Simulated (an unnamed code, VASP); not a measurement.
# In2PN: VASP beside the unnamed code

```
N In P
1.0
     3.86217    0.00000    0.00000
     0.00000    3.86217    0.00000
     0.00000    0.00000    5.42709
N In P
1 2 1
Direct
  0.00000 0.00000 0.00000
  0.00000 0.50000 0.79175
  0.50000 0.00000 0.20825
  0.50000 0.50000 0.50000
```

Alike in both runs: task single point; functional r2SCAN; k mesh 4 × 4 × 4; occupations fermi-dirac, width 0.02 eV; collinear spin.

```csv
,VASP,unnamed code
version,VASP 6.6.1,unnamed code
potentials or method,"VASP PAW PBE potentials, release 64 (N, In_d, P)",plane waves
plane-wave cutoff (eV),660,500
valence electrons in the cell,36,36
```

The unnamed code gave:

```
gap on the k mesh at the Fermi level (eV) : none
pressure (GPa)                            : 0.1
rms of the force components (eV/Å)        : 0.014
net moment per atom (μB)                  : 0.00
```

Question: What did VASP give for the same quantities?

Answer: gap on the k mesh at the Fermi level (eV): none; pressure (GPa): 0.2; rms of the force components (eV/Å): 0.008; net moment per atom (μB): 0.00.

VASP's potentials were made for PBE, not for r2SCAN. A gap of «none» marks a metal or a gap that the smearing closes. With one functional, cell and mesh, what is left measures potentials, basis and numerics. The unnamed code's warnings: seeded moment not kept, stability check not made.

The k mesh is coarse, so the values compare programs but aren't converged.

Cost of the runs:

- unnamed code: 15 s of wall time on 4 threads of an Arm Neoverse N1, started by `dft run input.yaml --threads 4 --pin off --max-ram 3686MiB --backend cpu --events-out ev --progress --plain --runs-dir out`.

Each run was timed once on a host shared with other jobs, which can slow it. A time includes anything else that the run computed. The unnamed code was a development build. These times show the scale of the cost.
